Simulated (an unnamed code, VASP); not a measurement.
**One calculation of Bi, two programs**

```
CELL_PARAMETERS angstrom
2.47189 1.31232 3.95400
-2.47189 1.31232 3.95400
0.00000 -2.62463 3.95400
ATOMIC_POSITIONS crystal
Bi 0.23389 0.23389 0.23389
Bi 0.76611 0.76611 0.76611
```

Change from the starting cell: strain +0.0875 x Voigt [1, 0, 0, 0, 0, 0], atoms carried along.

Alike in both runs: task single point; functional PBE; k mesh 12 × 12 × 12; occupations gaussian, width 0.15 eV; no spin polarisation.

|  | VASP | unnamed code |
| --- | --- | --- |
| version | VASP 6.6.1 | unnamed code |
| potentials or method | VASP PAW PBE potentials, release 64 (Bi_d) | scalar-relativistic, plane waves, PAW |
| plane-wave cutoff (eV) | 520 | 420 |
| valence electrons in the cell | 30 | 30 |

The unnamed code gave:

* gap on the k mesh at the Fermi level (eV): none
* pressure (GPa): -1.8
* traceless stress, the component that is largest in VASP (GPa): -2.64
* rms of the force components (eV/Å): 0.119

Q: Estimate VASP's values.

A: gap on the k mesh at the Fermi level (eV): none; pressure (GPa): -1.8; traceless stress, the component that is largest in VASP (GPa): -2.63; rms of the force components (eV/Å): 0.119.

Atom by atom the forces differ by 0.003 eV/Å (rms over components). A gap of «none» marks a metal or a gap that the smearing closes.

Neither program's run includes spin-orbit coupling.

Time and hardware:

|  | VASP | unnamed code |
| --- | --- | --- |
| wall time | not given | 58 s |
| run on | 1 core | 1 thread |
| processor | virtual AMD Turin | Arm Neoverse V1 |
| launch command | `mpirun -np 1 vasp_std > vasp.out` | `dft run input.yaml --threads 1 --pin off --max-ram 2560MiB --backend cpu --events-out ev --progress --plain --runs-dir out` |

Each time is that of a single run on a shared host, so it is rough. A time includes anything else that the run computed. The unnamed code was a development build.
